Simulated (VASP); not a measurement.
# InSe in VASP: relaxation of the atoms with PBE

Aim: the relaxation of the atoms of InSe with PBE.

All numbers are computed with VASP 6.6.1; they aren't measurements. Logs are shortened: lines on timing, memory, paths and dates and some standing lists are left out, and cuts for length are marked.

## Step 1: The cell of the first run

The cell holds a slab with vacuum, 8 atoms: a = 4.087 Å, b = 4.087 Å, c = 29.686 Å, α = 90.00°, β = 90.00°, γ = 120.00°.

## Step 2: Relaxation of the atoms, PBE

File INCAR:

```
SYSTEM = InSe
PREC = Accurate
ENCUT = 520
EDIFF = 1E-7
ISMEAR = 0
SIGMA = 0.05
LREAL = .False.
LASPH = .True.
NELM = 60
ALGO = Normal
ISIF = 2
LWAVE = .False.
LCHARG = .False.
LDIPOL = .True.
IDIPOL = 3
DIPOL = 0.5 0.5 0.500
GGA = PE
IBRION = 2
NSW = 80
EDIFFG = -0.02
KPAR = 2
```

File KPOINTS:

```
regular mesh
0
Gamma
  9 9 1
  0 0 0
```

File POSCAR:

```
InSe
1.0
    4.0873395114      0.0000000000      0.0000000000
   -2.0436697557      3.5397398508      0.0000000000
    0.0000000000      0.0000000000     29.6859927383
Se In
4 4
Direct
    0.0000000000      0.0000000000      0.2526444059
    0.0000000000      0.0000000000      0.4336024520
    0.6666666667      0.3333333333      0.5663975480
    0.6666666667      0.3333333333      0.7473555941
    0.6666666667      0.3333333333      0.2955318374
    0.6666666667      0.3333333333      0.3907189941
    0.3333333333      0.6666666667      0.6092849795
    0.3333333333      0.6666666667      0.7044721362
```

Potentials or basis: VASP PAW PBE potentials, release 64 (Se, In_d).

Started as:

```sh
> cat potpaw_PBE.64/Se/POTCAR potpaw_PBE.64/In_d/POTCAR > POTCAR
> mpirun -np 2 vasp_std > vasp.out
```

OUTCAR:

```text
SYSTEM = InSe
   PREC = Accurate
   ENCUT = 520
   EDIFF = 1E-7
   ISMEAR = 0
   LREAL = .False.
   LASPH = .True.
   NELM = 60
   ISIF = 2
   GGA = PE
   IBRION = 2
   NSW = 80
   EDIFFG = -0.02

 ion  position               nearest neighbor table
   1  0.000  0.000  0.253-   5 2.68   5 2.68   5 2.68
   2  0.000  0.000  0.434-   6 2.68   6 2.68   6 2.68
   3  0.667  0.333  0.566-   7 2.68   7 2.68   7 2.68
   4  0.667  0.333  0.747-   8 2.68   8 2.68   8 2.68
   5  0.667  0.333  0.296-   1 2.68   1 2.68   1 2.68   6 2.83
   6  0.667  0.333  0.391-   2 2.68   2 2.68   2 2.68   5 2.83
   7  0.333  0.667  0.609-   3 2.68   3 2.68   3 2.68   8 2.83
   8  0.333  0.667  0.704-   4 2.68   4 2.68   4 2.68   7 2.83

  LATTYP: Found a hexagonal cell.
 ALAT       =     4.0873395114
 C/A-ratio  =     7.2629133586

  Lattice vectors:

 A1 = (   4.0873395114,   0.0000000000,   0.0000000000)
 A2 = (  -2.0436697557,   3.5397398508,   0.0000000000)
 A3 = (   0.0000000000,   0.0000000000,  29.6859927383)

Analysis of symmetry for initial positions (statically):
=====================================================================
 Subroutine PRICEL returns:
 Original cell was already a primitive cell.

 Routine SETGRP: Setting up the symmetry group for a
 hexagonal supercell.

 Subroutine GETGRP returns: Found  6 space group operations
 (whereof  6 operations were pure point group operations)
 out of a pool of 24 trial point group operations.

The static configuration has the point symmetry C_3v.

Analysis of symmetry for dynamics (positions and initial velocities):
=====================================================================
 Subroutine PRICEL returns:
 Original cell was already a primitive cell.

 Routine SETGRP: Setting up the symmetry group for a
 hexagonal supercell.

 Subroutine GETGRP returns: Found  6 space group operations
 (whereof  6 operations were pure point group operations)
 out of a pool of 24 trial point group operations.

The dynamic configuration has the point symmetry C_3v.

 Subroutine INISYM returns: Found  6 space group operations
 (whereof  6 operations are pure point group operations),
 and found     1 'primitive' translations

----------------------------------------------------------------------------------------

                                     Primitive cell

  volume of cell :     429.5005

  direct lattice vectors                    reciprocal lattice vectors
     4.087339511  0.000000000  0.000000000     0.244657924  0.141253318  0.000000000
    -2.043669756  3.539739851  0.000000000     0.000000000  0.282506637  0.000000000
     0.000000000  0.000000000 29.685992738     0.000000000  0.000000000  0.033685921

  length of vectors
     4.087339511  4.087339511 29.685992738     0.282506637  0.282506637  0.033685921

  position of ions in fractional coordinates (direct lattice)
     0.000000000  0.000000000  0.252644406
     0.000000000  0.000000000  0.433602452
     0.666666667  0.333333333  0.566397548
     0.666666667  0.333333333  0.747355594
     0.666666667  0.333333333  0.295531837
     0.666666667  0.333333333  0.390718994
     0.333333333  0.666666667  0.609284980
     0.333333333  0.666666667  0.704472136

  ion indices of the primitive-cell ions
   primitive index   ion index
                 1           1
                 2           2
                 3           3
                 4           4
                 5           5
                 6           6
                 7           7
                 8           8

----------------------------------------------------------------------------------------

 KPOINTS: regular mesh

Automatic generation of k-mesh.
 Grid dimensions read from file:
 generate k-points for:    9    9    1

 Generating k-lattice:

  Cartesian coordinates                     Fractional coordinates (reciprocal lattice)
     0.027184214  0.015694813  0.000000000     0.111111111  0.000000000  0.000000000
     0.000000000  0.031389626  0.000000000     0.000000000  0.111111111  0.000000000
     0.000000000  0.000000000  0.033685921     0.000000000  0.000000000  1.000000000

  Length of vectors
     0.031389626  0.031389626  0.033685921

  Shift w.r.t. Gamma in fractional coordinates (k-lattice)
     0.000000000  0.000000000  0.000000000

 Subroutine IBZKPT returns following result:
 ===========================================

 Found     12 irreducible k-points:

 Following reciprocal coordinates:
            Coordinates               Weight
  0.000000  0.000000  0.000000      1.000000
  0.111111  0.000000  0.000000      6.000000
  0.222222 -0.000000  0.000000      6.000000
  0.333333  0.000000  0.000000      6.000000
  0.444444 -0.000000  0.000000      6.000000
  0.111111  0.111111  0.000000      6.000000
  0.222222  0.111111  0.000000     12.000000
  0.333333  0.111111  0.000000     12.000000
  0.444444  0.111111  0.000000      6.000000
  0.222222  0.222222  0.000000      6.000000
  0.333333  0.222222  0.000000     12.000000
  0.333333  0.333333  0.000000      2.000000
   k-points           NKPTS =     12   k-points in BZ     NKDIM =     12   number of bands    NBANDS=     45
   number of dos      NEDOS =    301   number of ions     NIONS =      8
   total plane-waves  NPLWV = 201600
   dimension x,y,z NGX =    30 NGY =   30 NGZ =  224
   dimension x,y,z NGXF=    60 NGYF=   60 NGZF=  448
   ions per type =               4   4
   NGX,Y,Z   is equivalent  to a cutoff of  12.20, 12.20, 12.54 a.u.
   NGXF,Y,Z  is equivalent  to a cutoff of  24.40, 24.40, 25.09 a.u.
 SYSTEM =  InSe
   PREC   = accura    normal or accurate (medium, high low for compatibility)
   ISTART =      0    job   : 0-new  1-cont  2-samecut
   ICHARG =      2    charge: 1-file 2-atom 10-const
   ISPIN  =      1    spin polarized calculation?
   LNONCOLLINEAR =      F non collinear calculations
   LSORBIT =      F    spin-orbit coupling
   LASPH  =      T    aspherical Exc in radial PAW
   ENCUT  =  520.0 eV  38.22 Ry    6.18 a.u.   7.60  7.60 55.20*2*pi/ulx,y,z
   NELM   =     60;   NELMIN=  2; NELMDL= -5     # of ELM steps
   EDIFF  = 0.1E-06   stopping-criterion for ELM
   LREAL  =      F    real-space projection
   EDIFFG = -.2E-01   stopping-criterion for IOM
   NSW    =     80    number of steps for IOM
   IBRION =      2    ionic relax: 0-MD 1-quasi-New 2-CG
   NFREE  =      1    steps in history (QN), initial steepest desc. (CG)
   ISIF   =      2    stress and relaxation
   ISYM   =      2    0-nonsym 1-usesym 2-fastsym
   POTIM  = 0.5000    time-step for ionic-motion
   TEBEG  =    0.0;   TEEND  =   0.0 temperature during run
   PSTRESS=    0.0 pullay stress
   NELECT =      76.0000    total number of electrons
   NUPDOWN=      -1.0000    fix difference up-down
   EMIN   =  10.00;   EMAX   =-10.00  energy-range for DOS
   EFERMI =   0.00;   METHOD = LEGACY
   ISMEAR =     0;   SIGMA  =   0.05  broadening in eV -4-tet -1-fermi 0-gaus
   EFERMI_NEDOS =   21; number of points for ismear=-14 and -15
   IALGO  =     38    algorithm
   IMIX   =      4    mixing-type and parameters
     AMIX     =   0.40;   BMIX     =  1.00
     AMIX_MAG =   1.60;   BMIX_MAG =  1.00
  volume/ion in A,a.u.               =      53.69       362.30
  Fermi-wavevector in a.u.,A,eV,Ry     =   0.919090  1.736829 11.493207  0.844727
  Thomas-Fermi vector in A             =   2.044245
   LORBIT       =      0    0 simple, 1 ext, 2 COOP (PROOUT), +10 PAW based schemes
   GGA     = PE    functional components
   LHFCALC =     F    Hartree Fock is set to
   AEXX    =    0.0000 exact exchange contribution
   IVDW    =     0    specifies the selected vdW correction
   LEPSILON=     F    determine dielectric tensor
   LRPA    =     F    only Hartree local field effects (RPA)
 conjugate gradient relaxation of ions
 non-spin polarized calculation
 Gauss-broadening in eV      SIGMA  =   0.05
  energy-cutoff  :      520.00
  volume of cell :      429.50
 maximum number of plane-waves:     11613
   NGX = 15   NGY = 15   NGZ =111

 number of electron      76.0000032 magnetization

 dipolmoment           0.000000      0.000000     -0.000318 electrons x Angstroem

 Free energy of the ion-electron system (eV)
  ---------------------------------------------------
  ext. energy  EPLUGINS =         0.00000000
  ---------------------------------------------------
  free energy    TOTEN  =       -28.44279234 eV

  energy without entropy =      -28.44279234  energy(sigma->0) =      -28.44279234

 E-fermi :  -0.4193     XC(G=0):  -5.3636

 val. band max:       -0.6948383905   @ k =   0.1111   0.0000   0.0000
 cond. band min:       0.4058109060   @ k =   0.0000   0.0000   0.0000
 fundamental gap:      1.1006492965
 Fermi energy:        -0.4192867990

 k-point     1 :       0.0000    0.0000    0.0000
  band No.  band energies     occupation
      1     -14.8967      2.00000
      2     -14.8931      2.00000
      3     -14.7265      2.00000
      4     -14.7265      2.00000
      5     -14.7230      2.00000
      6     -14.7230      2.00000
[... 37 lines left out ...]
     44       4.0162      0.00000
     45       4.0241      0.00000

 k-point     2 :       0.1111    0.0000    0.0000
  band No.  band energies     occupation
      1     -14.8963      2.00000
      2     -14.8927      2.00000
      3     -14.7602      2.00000
      4     -14.7566      2.00000
      5     -14.7248      2.00000
      6     -14.7213      2.00000
[... 37 lines left out ...]
     44       3.4766      0.00000
     45       4.1334      0.00000

 k-point     3 :       0.2222   -0.0000    0.0000
  band No.  band energies     occupation
      1     -14.9069      2.00000
      2     -14.9033      2.00000
      3     -14.8203      2.00000
      4     -14.8167      2.00000
      5     -14.7734      2.00000
      6     -14.7698      2.00000
[... 421 lines left out ...]
     44       3.2983      0.00000
     45       4.2261      0.00000

 k-point    12 :       0.3333    0.3333    0.0000
  band No.  band energies     occupation
      1     -14.9918      2.00000
      2     -14.9883      2.00000
      3     -14.9051      2.00000
      4     -14.9015      2.00000
      5     -14.8415      2.00000
      6     -14.8379      2.00000
[... 37 lines left out ...]
     44       3.1622      0.00000
     45       4.1951      0.00000

------------------------ aborting loop because EDIFF is reached ----------------------------------------

 vacuum level on the upper side and lower side of the slab       (xc-potential included)        -0.080        -0.076

  FORCE on cell =-STRESS in cart. coord.  units (eV):
  Direction    XX          YY          ZZ          XY          YZ          ZX
  --------------------------------------------------------------------------------------
  -------------------------------------------------------------------------------------
  Total       -0.0078175     -0.0078175      0.0258542      0.0000000      0.0000000      0.0000000
  in kB       -0.0291620     -0.0291620      0.0964448      0.0000000      0.0000000      0.0000000
  external PRESSURE =       0.0127069 kB  Pullay stress =       0.0000000 kB

 VOLUME and BASIS-vectors are now :
 -----------------------------------------------------------------------------
  energy-cutoff  :      520.00
  volume of cell :      429.50
      direct lattice vectors                 reciprocal lattice vectors
     4.087339511  0.000000000  0.000000000     0.244657924  0.141253318  0.000000000
    -2.043669756  3.539739851  0.000000000     0.000000000  0.282506637  0.000000000
     0.000000000  0.000000000 29.685992738     0.000000000  0.000000000  0.033685921

 POSITION                                       TOTAL-FORCE (eV/Angst)
 -----------------------------------------------------------------------------------
      0.00000      0.00000      7.50000        -0.000000     -0.000000     -0.012303
      0.00000      0.00000     12.87192         0.000000     -0.000000      0.014427
      2.04367      1.17991     16.81407         0.000000     -0.000000     -0.014072
      2.04367      1.17991     22.18599         0.000000     -0.000000      0.013257
      2.04367      1.17991      8.77316         0.000000      0.000000      0.012716
      2.04367      1.17991     11.59888        -0.000000     -0.000000     -0.015878
     -0.00000      2.35983     18.08723         0.000000     -0.000000      0.015383
     -0.00000      2.35983     20.91295         0.000000      0.000000     -0.013529
 -----------------------------------------------------------------------------------
    total drift:                               -0.000001      0.000000     -0.000074

  FREE ENERGIE OF THE ION-ELECTRON SYSTEM (eV)
  ---------------------------------------------------
  free  energy   TOTEN  =       -28.4427923369 eV

  energy  without entropy=      -28.4427923369  energy(sigma->0) =      -28.44279234

 reached required accuracy - stopping structural energy minimisation

 vacuum level on the upper side and lower side of the slab         5.038         5.042
```

It took 3.6 min on 2 MPI ranks of Intel Xeon Platinum 8488C (Sapphire Rapids), shared host; peak memory 0.53 GiB.

What came out:

```
Free energy                  : -28.4428 eV
Largest force after relaxing : 0.016 eV/Å
Band gap on the k mesh       : 1.10 eV (least direct gap 1.14 eV)
```

Forces on the atoms (eV/Å):
```
Se   0.000  0.000 -0.012
Se   0.000  0.000  0.014
Se   0.000  0.000 -0.014
Se   0.000  0.000  0.013
In   0.000  0.000  0.013
In   0.000  0.000 -0.016
In   0.000  0.000  0.015
In   0.000  0.000 -0.014
```

Final structure:
```cif
data_structure
_symmetry_space_group_name_H-M 'P 1'
_symmetry_Int_Tables_number 1
_cell_length_a 4.0873
_cell_length_b 4.0873
_cell_length_c 29.6860
_cell_angle_alpha 90.000
_cell_angle_beta 90.000
_cell_angle_gamma 120.000
_cell_volume 429.50
loop_
_atom_site_label
_atom_site_type_symbol
_atom_site_fract_x
_atom_site_fract_y
_atom_site_fract_z
_atom_site_occupancy
Se1 Se 0.00000 0.00000 0.25264 1
Se2 Se 0.00000 0.00000 0.43360 1
Se3 Se 0.66667 0.33333 0.56640 1
Se4 Se 0.66667 0.33333 0.74736 1
In1 In 0.66667 0.33333 0.29553 1
In2 In 0.66667 0.33333 0.39072 1
In3 In 0.33333 0.66667 0.60928 1
In4 In 0.33333 0.66667 0.70447 1
```

Caveat: the relaxation stopped at its first step, so nothing moved; spin-orbit coupling is left out, which moves the levels of the heavy elements.
